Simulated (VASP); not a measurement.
A run of VASP 6.6.1:

Contents of INCAR:

```
SYSTEM = Si4Cl
PREC = Accurate
ENCUT = 400
EDIFF = 1E-6
ISMEAR = 0
SIGMA = 0.05
LREAL = .FALSE.
LASPH = .TRUE.
NELM = 200
ALGO = Normal
ISIF = 2
LWAVE = .FALSE.
LCHARG = .FALSE.
ISPIN = 2
MAGMOM = 0 0 0 0 1
LORBIT = 11
LDIPOL = .TRUE.
IDIPOL = 3
DIPOL = 0.5 0.5 0.333
GGA = PE
IVDW = 12
NBANDS = 24
GGA_COMPAT = .FALSE.
NELMDL = -8
```

The input KPOINTS:

```
Automatic mesh
0
G
  9 9 1
  0 0 0
```

Contents of POSCAR:

```
Si4Cl
1.0
    3.8333442603      0.0000000000      0.0000000000
   -1.9166721302      3.3197735109      0.0000000000
    0.0000000000      0.0000000000     21.0083834853
Si Cl
4 1
Direct
    0.3333333333      0.6666666667      0.1904001801
    0.0000000000      0.0000000000      0.2276461739
    0.0000000000      0.0000000000      0.3452231042
    0.6666666667      0.3333333333      0.3764394101
    1.1666666667      0.6666666667      0.5239995497
```

Potentials or basis: VASP PAW PBE potentials, release 64 (Si, Cl).

Command:

```sh
$ cat potpaw_PBE.64/Si/POTCAR potpaw_PBE.64/Cl/POTCAR > POTCAR
$ mpirun -np 1 vasp_std > vasp.out
```

Hardware: 1 thread of Intel Xeon 8259CL (shared host).

Problem. Estimate the wall time of this run.

Solution. Wall time 35 min on 1 thread of Intel Xeon 8259CL, with other jobs on the host, peak memory 0.57 GiB. Counts: scf iterations 49, k points 41.
